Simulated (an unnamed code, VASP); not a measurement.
**GaAs in VASP and in the unnamed code**

File INCAR:

```
PREC     = Accurate       # precision mode
ENCUT    = 400            # plane-wave cutoff, eV
EDIFF    = 1E-6           # SCF threshold, eV
ISMEAR   = 0              # smearing method
SIGMA    = 0.02           # smearing width, eV
LREAL    = F              # projectors in reciprocal space
LASPH    = T              # aspherical terms in the spheres
NELM     = 120            # most SCF steps
ALGO     = Normal         # electronic algorithm
ISIF     = 2              # what is computed and relaxed
LWAVE    = F              # write WAVECAR
LCHARG   = F              # write CHGCAR
LDIPOL   = T            
IDIPOL   = 3            
DIPOL    = 0.5 0.5 0.500
GGA      = CA             # functional
NBANDS   = 16             # bands
GGA_COMPAT= F            
NELMDL   = -8
```

The input KPOINTS:

```
Automatic mesh
0
Gamma
  12 12 1
```

File POSCAR:

```
GaAs
1.0
    3.7060000000      0.0000000000      0.0000000000
   -1.8530000000      3.2094901464      0.0000000000
    0.0000000000      0.0000000000     28.0000000000
Ga As
1 1
Direct
    0.3333333333      0.6666666667      0.5127500000
    0.6666666667      0.3333333333      0.4872500000
```

Input for the unnamed code:

```yaml
crystal:
  lattice:
    - [3.706, 0.0, 0.0]
    - [-1.853, 3.2094901464, 0.0]
    - [0.0, 0.0, 28.0]
  atoms:
    - { symbol: Ga, position: [0.3333333333, 0.6666666667, 0.51275] }
    - { symbol: As, position: [0.6666666667, 0.3333333333, 0.48725] }
  periodic: [true, true, false]
basis:
  ecutwfc: 420
kpoints:
  mp_grid: { grid: [12, 12, 1] }
hamiltonian:
  xc: lda
  pseudopotentials: { kind: paw, paw: { folder: soft_1 } }
scf:
  occupations: { method: gaussian, width: 0.02 }
output:
  forces: true
  stress: true
  eigenvalues: true
```

Alike in both runs: task single point; functional LDA; k mesh 12 × 12 × 1; occupations gaussian, width 0.02 eV; no spin polarisation.

|  | VASP | unnamed code |
| --- | --- | --- |
| version | VASP 6.6.1 | unnamed code |
| potentials or method | VASP PAW LDA potentials, release 64 (Ga_d, As) | scalar-relativistic, plane waves, PAW |
| plane-wave cutoff (eV) | 400 | 420 |
| valence electrons in the cell | 18 | 28 |

|  | VASP | unnamed code | unnamed code less VASP |
| --- | --- | --- | --- |
| gap on the k mesh at the Fermi level (eV) | 0.99 | 1.00 | +0.008 |
| least direct gap on the mesh (eV) | 1.75 | 1.75 | -0.002 |
| rms of the force components (eV/Å) | 0.093 | 0.071 | -0.0220 |

The unnamed code warns that its potentials were made for another functional, while VASP's fit it. LDA's correlation is that of Perdew and Zunger in VASP and of Perdew and Wang (1992) in the unnamed code. Atom by atom the forces differ by 0.022 eV/Å (rms over components). VASP's potentials hold 18 valence electrons a cell and the unnamed code's 28, so a difference there can come from the potentials and not from the codes.

How long it took:

- unnamed code: 15 s of wall time on 1 thread of an Arm Neoverse V1, started by `dft run input.yaml --threads 1 --pin off --max-ram 3072MiB --backend cpu --events-out ev --progress --plain --runs-dir out`.

Each run was timed once on a host shared with other jobs, which can slow it. A time includes anything else that the run computed. The unnamed code was a development build.
